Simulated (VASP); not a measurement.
Input of a VASP 6.6.1 run:

INCAR

```
SYSTEM = Li16Cu
ALGO = Normal ; EDIFF = 1E-6
ENCUT = 520 ; GGA = PE
ISIF = 2 ; ISMEAR = 0
LASPH = .True. ; LCHARG = .True.
LELF = .True. ; LREAL = Auto
LVHAR = .True. ; LWAVE = .False.
NBANDS = 44 ; NELM = 80
PREC = Accurate ; SIGMA = 0.15
```

KPOINTS

```
k-points
0
Gamma
  4 4 4
  0 0 0
```

POSCAR

```
Li16Cu
1.0
    6.9800000000      0.0000000000      0.0000000000
    0.0000000000      6.9800000000      0.0000000000
    0.0000000000      0.0000000000      6.9800000000
Li Cu
16 1
Direct
    0.0184884993     -0.0130978768      0.0488162770
    0.4825571632     -0.0100652575      0.0525453974
   -0.0025818476      0.5327397950     -0.0431413171
   -0.0481104863     -0.0172634568      0.5129925748
    0.2479843281      0.3394121399      0.1604763996
    0.5039154380      0.5290488170     -0.0362705795
    0.5440502720     -0.0097128913      0.5026146833
    0.7584254706      0.2624431834      0.2289342190
    0.0127374595      0.4462110028      0.5090855615
    0.2488686462      0.7402418365      0.2827556636
    0.2516515489      0.2114002374      0.7515823839
    0.4890102506      0.4460632800      0.5047706480
    0.7516393934      0.7058170549      0.2599457541
    0.7485660893      0.2280644403      0.7906325468
    0.2538780826      0.7739217837      0.7177457732
    0.7440476907      0.7485757799      0.7490708307
    0.2430646014      0.1003302317      0.3902768836
```

Potentials or basis: VASP PAW PBE potentials, release 64 (Li_sv, Cu).

Command:

```sh
$ cat potpaw_PBE.64/Li_sv/POTCAR potpaw_PBE.64/Cu/POTCAR > POTCAR
$ mpirun -np 1 vasp_std > vasp.out
```

Question: Estimate the largest force.

Answer: 0.035 eV/Å.

Question: What does it give for the band gap on the k mesh?

Answer: Zero (an odd number of electrons rules out a gap without spin polarisation).

Forces on the atoms (eV/Å):
```
Li  -0.026 -0.003 -0.023
Li   0.022  0.001 -0.021
Li  -0.018  0.013 -0.008
Li  -0.008 -0.010  0.003
Li  -0.007 -0.025  0.005
Li   0.019  0.006 -0.003
Li   0.015 -0.006 -0.006
Li   0.002  0.005  0.013
Li  -0.013  0.007  0.002
Li   0.001 -0.009  0.014
Li   0.000 -0.005  0.013
Li   0.010  0.002 -0.005
Li   0.001  0.002  0.012
Li   0.002  0.001  0.002
Li   0.003 -0.001  0.018
Li  -0.010 -0.001  0.005
Cu   0.004  0.024 -0.023
```

Timing: the PBE single point behind this (17 atoms in its input) needed 8.2 min (wall time) on one MPI rank of Intel Xeon 6975P-C (Granite Rapids). The host was shared, so the time is rough.
